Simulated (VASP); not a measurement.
Write the native input for VASP 6.6.1 that does the following.

```yaml
Task: single point
Functional: PBE-based screened hybrid with 25 % exact exchange
Potentials_or_basis: VASP PAW PBE potentials, release 64 (V_sv)
Cutoff: 450 eV
k_mesh: 6 × 6 × 6
Occupations: fermi-dirac, width 0.05 eV
Spin: collinear spin, ferromagnetic start
Starting_moments: "[2.0] μB"
Dipole_correction: no
Grid_for_exact_exchange_PRECFOCK: Normal
Share_of_exact_exchange: 0.25
Second_try: timeout
Further_INCAR_settings: ALGO = Normal; EDIFF = 1e-06; NBANDS = 16
Screening_parameter: 0.3 1/Å
```

V:

```
V
1.0
    -0.00399    2.12643    1.50987
     2.13327    0.03695    1.49916
     2.13646    2.09013    0.02112
V
1
Cartesian
  0.0000 0.0000 0.0000
```

The input as run:

POSCAR

```
V
1.0
   -0.0039944611      2.1264307291      1.5098747089
    2.1332726492      0.0369452690      1.4991631726
    2.1364639085      2.0901330879      0.0211174375
V
1
Direct
    0.0000000000      0.0000000000      0.0000000000
```

INCAR.step1

```
SYSTEM = V
ALGO = Normal
EDIFF = 1E-5
ENCUT = 450
GGA = PE
GGA_COMPAT = .False.
ISIF = 2
ISMEAR = -1
ISPIN = 2
KPAR = 8
LASPH = .True.
LCHARG = .False.
LMAXMIX = 4
LORBIT = 11
LREAL = .False.
LWAVE = .True.
MAGMOM = 2
NBANDS = 16
NELM = 200
PREC = Accurate
SIGMA = 0.05
```

INCAR.step2

```
SYSTEM = V
AEXX = 0.25
ALGO = Normal
EDIFF = 1E-6
ENCUT = 450
GGA = PE
GGA_COMPAT = .False.
HFSCREEN = 0.3
ISIF = 2
ISMEAR = -1
ISPIN = 2
ISTART = 1
KPAR = 8
LASPH = .True.
LCHARG = .False.
LHFCALC = .True.
LMAXMIX = 4
LORBIT = 11
LREAL = .False.
LWAVE = .False.
MAGMOM = 2
NBANDS = 16
NELM = 200
PREC = Accurate
PRECFOCK = Normal
SIGMA = 0.05
```

KPOINTS

```
k-points
0
Gamma
  6 6 6
  0 0 0
```

Potentials or basis: VASP PAW PBE potentials, release 64 (V_sv).

Run with:

```sh
$ cat potpaw_PBE.64/V_sv/POTCAR > POTCAR
$ cp INCAR.step1 INCAR
$ mpirun -np 8 vasp_std > vasp.out
$ cp INCAR.step2 INCAR
$ mpirun -np 8 vasp_std > vasp.out
```

Results of the run:

```json
{"Pressure": "0.0 GPa", "Net moment": "0.78 μB per cell", "Site moments": "V +0.67 μB", "Valence electrons inside the program's atomic spheres": "V 11.62"}
```

Caveat: the k points lie up to 0.50 Å⁻¹ apart; the PAW data sets were made with another functional, which shifts forces and pressure a little.

Wall time 15 min on 8 MPI ranks on AMD EPYC 7R13 Processor (Zen 3), with other jobs on the host, peak memory 0.23 GiB a rank.
